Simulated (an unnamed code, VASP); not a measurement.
**ScCdF3 in VASP and in the unnamed code**

```
Sc Cd F
1.0
     3.32452    0.00000    0.00000
    -1.66226    2.87912    0.00000
     0.00000    0.00000    7.87539
Sc Cd F
1 1 3
Direct
  0.00000 0.00000 0.00000
  0.00000 0.00000 0.50000
  0.50000 0.00000 0.00000
  0.00000 0.50000 0.00000
  0.50000 0.50000 0.00000
```

Alike in both runs: task relaxation of cell and atoms; functional PBE; k mesh 6 × 6 × 2; occupations gaussian, width 0.1 eV; no spin polarisation.

```csv
,VASP,unnamed code
version,VASP 6.6.1,unnamed code
potentials or method,"VASP PAW PBE potentials, release 64 (Sc_sv, Cd_sv_GW, F)","scalar-relativistic, plane waves, PAW"
plane-wave cutoff (eV),700,420
valence electrons in the cell,52,52
```

```csv
,VASP,unnamed code,unnamed code less VASP
"gap on the k mesh at the Fermi level, each at its own relaxed structure (eV)",none,none,-
relaxed volume (Å³/atom),21.51,22.05,+0.540
relaxed length of the cell vector where the two differ most in proportion (Å),4.377,4.418,+0.0417
```

A gap of «none» marks a metal or a gap that the smearing closes.

The k mesh is coarse, so the values compare programs but aren't converged. Noted on VASP's run: the volume moved by over 15 %.

Time and hardware:

|  | VASP | unnamed code |
| --- | --- | --- |
| wall time | not given | 37 s |
| run on | 1 core | 1 thread |
| processor | Intel Xeon Platinum 8375C (Ice Lake) | Arm Neoverse V2 |
| launch command | `mpirun -np 1 vasp_std > vasp.out` | `dft run input.yaml --threads 1 --pin off --max-ram 2048MiB --backend cpu --events-out ev --progress --plain --runs-dir out` |

Each run was timed once on a host shared with other jobs, which can slow it. The unnamed code's time covers its whole relaxation, of 17 steps. The unnamed code was a development build. These times show the scale of the cost.
